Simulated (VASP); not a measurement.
InAg2:

```
In Ag
1.0
     3.04179    0.01884    0.05437
     0.03264    5.36529   -0.03437
     0.12442   -0.04541    7.12635
In Ag
2 4
Direct
  0.46678 0.50386 0.99019
  0.00085 0.00216 0.00545
  0.01846 0.33930 0.33539
  0.48722 0.83470 0.34238
  0.51535 0.15949 0.66438
  0.01134 0.66049 0.66221
```

* Program: VASP 6.6.1
* Task: relaxation of cell and atoms
* Functional: PBE
* Potentials or basis: VASP PAW PBE potentials, release 64 (In_d, Ag)
* Cutoff: 600 eV
* k mesh: 8 × 4 × 4
* Occupations: gaussian, width 0.2 eV
* Spin: no spin polarisation

At the start: pressure 2.9 GPa; volume 19.38 Å³/atom.

Problem. Where does the relaxation end?

Solution. Over 17 steps the energy falls by 20.4 meV/atom and the volume is 20.16 Å³/atom (+4.0 %); space group P1 (No. 1, to 0.1 Å) before, C2/m (No. 12, to 0.1 Å).

Step by step:
```
step  energy change (eV)  largest force (eV/Å)  pressure (GPa)  volume (Å³)
   1              0.0000                0.2936            2.90       116.26
   2             -0.0672                0.1958           -0.72       122.26
   3             -0.0672                0.1977           -0.78       122.22
   4             -0.0906                0.1725           -0.53       121.84
   5             -0.1052                0.1299           -0.02       121.15
   6             -0.1053                0.1340           -0.07       121.20
   7             -0.1116                0.1101            0.07       120.92
   8             -0.1159                0.0723            0.32       120.43
   9             -0.1171                0.0490           -0.37       121.53
  10             -0.1173                0.0559           -0.18       121.21
  11             -0.1191                0.0460           -0.14       121.09
  12             -0.1209                0.0440           -0.03       120.87
  13             -0.1212                0.0469            0.02       120.76
  14             -0.1221                0.0331            0.03       120.79
  15             -0.1222                0.0302            0.03       120.80
  16             -0.1222                0.0298            0.03       120.80
  17             -0.1224                0.0168           -0.07       120.97
```

Final structure:
```
In Ag
1.0
     3.17863   -0.00028    0.00234
     0.00124    5.30864    0.05662
     0.00822    0.07780    7.16951
In Ag
2 4
Direct
  0.50048 0.50063 0.00018
  0.99748 0.00083 0.99984
  0.00211 0.33090 0.34102
  0.49998 0.83080 0.34063
  0.50127 0.16821 0.65911
  0.99868 0.66863 0.65922
```

Timing: the PBE cell relaxation behind this (6 atoms in its input) needed 45 min on one MPI rank of Intel Xeon 6975P-C (Granite Rapids). The command was `mpirun -np 1 vasp_std > vasp.out`. The host was shared with other jobs.
